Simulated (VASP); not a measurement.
FeO:

```
Fe O
1.0
    -1.60210    1.60210    2.08339
     1.60210   -1.60210    2.08339
     1.60210    1.60210   -2.08339
Fe O
1 1
Direct
  0.00000 0.00000 0.00000
  0.50000 0.50000 0.00000
```

Base run:

- Program: VASP 6.6.1
- Functional: PBEsol
- Potentials or basis: VASP PAW PBE potentials, release 64 (Fe_sv, O)
- Cutoff: 700 eV
- k mesh: 12 × 12 × 12
- Occupations: fermi-dirac, width 0.05 eV
- Spin: no spin polarisation

Its results: band gap on the k mesh zero (bands 11 and 12 overlap by 0.90 eV); pressure -37.9 GPa.

Question: The run is repeated on the same cell with these changes: functional from PBEsol to PBE. What comes out?

Answer: Band gap on the k mesh zero (bands 11 and 12 overlap by 0.89 eV); pressure -30.7 GPa.

PBE binds less tightly than PBEsol, so the same cell stands under more pressure.

Caveats: the cell stands under tension; the run has no spin polarisation; semilocal functionals often make such compounds metallic where correlation or magnetic order opens a gap, which also shifts bond lengths; the PAW data sets were made with another functional, which shifts forces and pressure a little (at least some runs).

Wall times with 2 atoms in the input: PBE single point, 45 s on one MPI rank of Intel Xeon 6975P-C (Granite Rapids); PBEsol single point, 59 s on one MPI rank of Intel Xeon Platinum 8488C (Sapphire Rapids). Launch command: `mpirun -np 1 vasp_std > vasp.out`. This isn't a like-for-like benchmark. The hosts were shared with other jobs.
